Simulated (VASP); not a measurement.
Wanted: the native input for a VASP 6.6.1 run.

* Task: single point
* Functional: PBEsol
* Dispersion: D4
* Potentials or basis: VASP PAW PBE potentials, release 64 (Zr_sv)
* Cutoff: 500 eV
* k mesh: 15 × 15 × 8
* Occupations: gaussian, width 0.1 eV
* Spin: no spin polarisation
* Dipole correction: no
* Further INCAR settings: ALGO = Normal; EDIFF = 1e-06; NBANDS = 19

The structure of Zr lies in POSCAR:

```
Zr
1.0
    3.1732991038      0.0000000000      0.0000000000
   -1.5866495519      2.7481576377      0.0000000000
    0.0000000000      0.0000000000      5.1073712544
Zr
2
Direct
    0.3333333333      0.6666666667      0.2500000000
    0.6666666667      0.3333333333      0.7500000000
```

The input as run:

INCAR

```
SYSTEM = Zr
ALGO     = Normal         ! electronic algorithm
EDIFF    = 1E-6           ! SCF threshold, eV
ENCUT    = 500            ! plane-wave cutoff, eV
GGA      = PS             ! functional
GGA_COMPAT= .FALSE.      
ISIF     = 2              ! what is computed and relaxed
ISMEAR   = 0              ! smearing method
IVDW     = 13             ! dispersion correction
LASPH    = .TRUE.         ! aspherical terms in the spheres
LCHARG   = .FALSE.        ! write CHGCAR
LREAL    = .FALSE.        ! projectors in reciprocal space
LWAVE    = .FALSE.        ! write WAVECAR
NBANDS   = 19             ! bands
NELM     = 120            ! most SCF steps
PREC     = Accurate       ! precision mode
SIGMA    = 0.1            ! smearing width, eV
```

KPOINTS

```
k-points
0
G
  15 15 8
  0 0 0
```

Potentials or basis: VASP PAW PBE potentials, release 64 (Zr_sv).

Launch:

```bash
$ cat potpaw_PBE.64/Zr_sv/POTCAR > POTCAR
$ mpirun -np 1 vasp_std > vasp.out
```

Results of the run:

```yaml
Pressure: 0.0 GPa
Band_gap_on_the_k_mesh: zero (bands 12 and 13 overlap by 1.33 eV)
Dispersion_energy_per_atom: -0.125 eV
```

Caveat: the PAW data sets were made with another functional, which shifts forces and pressure a little.

Run time: 66 s on 1 thread of Intel Xeon 8481C, with other jobs on the host, peak memory 0.22 GiB.
